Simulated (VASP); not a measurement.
Set up this calculation in VASP 6.6.1, as the native input.

```
Task                   : single point
Functional             : PBE
Potentials or basis    : VASP PAW PBE potentials, release 64 (H, Si, Cl)
Cutoff                 : 400 eV
k mesh                 : 1 × 1 × 1
Occupations            : fermi-dirac, width 0.02 eV
Spin                   : no spin polarisation
Dipole correction      : no
Further INCAR settings : LREAL = Auto; ALGO = Normal; EDIFF = 1e-06; NBANDS = 74; NELMDL = -8
```

The structure of Si21H8Cl2 lies in POSCAR:

```
Si21H8Cl2
1.0
    7.6791800000      0.0000000000      0.0000000000
    0.0000000000      7.6791800000      0.0000000000
    0.0000000000      0.0000000000     19.2555000000
H Si Cl
8 21 2
Direct
    0.4093926695      0.0000000000      0.0519332139
    0.0906086327      0.0000000000      0.0519332139
    0.9093939718      0.0000000000      0.0519332139
    0.5906099349      0.0000000000      0.0519332139
    0.4093926695      0.5000013022      0.0519332139
    0.0906086327      0.5000013022      0.0519332139
    0.9093939718      0.5000013022      0.0519332139
    0.5906099349      0.5000013022      0.0519332139
    0.2500006511      0.0000000000      0.0968814105
    0.7500019533      0.0000000000      0.0968814105
    0.2500006511      0.5000013022      0.0968814105
    0.7500019533      0.5000013022      0.0968814105
    0.2541677627      0.2502220289      0.1604528576
    0.7581538654      0.2563164296      0.1608008102
    0.2501699400      0.7461083084      0.1635117239
    0.7508223534      0.7402483078      0.1614655553
    0.0066022674      0.2544542516      0.2273947703
    0.5058352585      0.2588687855      0.2227467477
   -0.0028909337      0.7505228423      0.2318246735
    0.5026838803      0.7550806206      0.2307496559
   -0.0165382241     -0.0011199112      0.3010101010
    0.4900262788      0.0094932011      0.2905092052
    0.0089983566      0.5011212135      0.3069980006
    0.5016681469      0.4954305017      0.2976344421
    0.2373300274      0.0677546301      0.3471319883
    0.7510307090      0.1044382343      0.3498740620
    0.2568633630      0.3863042669      0.3520604503
    0.7538565316      0.3865647113      0.3389732804
    0.5299914835      0.1869730883      0.3940017138
    0.6822343011     -0.0013282668      0.4615408585
    0.4083248472      0.3471724846      0.4636337670
```

The input as run:

INCAR

```
SYSTEM = Si21H8Cl2
PREC     = Accurate       ! precision mode
ENCUT    = 400            ! plane-wave cutoff, eV
EDIFF    = 1E-6           ! SCF threshold, eV
ISMEAR   = -1             ! smearing method
SIGMA    = 0.02           ! smearing width, eV
LREAL    = Auto         
LASPH    = .TRUE.         ! aspherical terms in the spheres
NELM     = 120            ! most SCF steps
ALGO     = Normal         ! electronic algorithm
ISIF     = 2              ! what is computed and relaxed
LWAVE    = .FALSE.        ! write WAVECAR
LCHARG   = .FALSE.        ! write CHGCAR
GGA      = PE             ! functional
NBANDS   = 74             ! bands
GGA_COMPAT= .FALSE.      
NELMDL   = -8
```

KPOINTS

```
Automatic mesh
0
G
  1 1 1
  0 0 0
```

Potentials or basis: VASP PAW PBE potentials, release 64 (H, Si, Cl).

Run with:

```sh
$ cat potpaw_PBE.64/H/POTCAR potpaw_PBE.64/Si/POTCAR potpaw_PBE.64/Cl/POTCAR > POTCAR
$ mpirun -np 1 vasp_gam > vasp.out
```

It gave:

| Quantity | Value |
| --- | --- |
| Largest force | 5.640 eV/Å |

Caveat: the k points lie up to 0.82 Å⁻¹ apart, too coarse for converged energies, forces and pressures; there is no dipole correction, which matters where the two faces differ.

It took 3.6 min on 1 thread of Intel Xeon 8481C (shared host), peak memory 0.65 GiB.
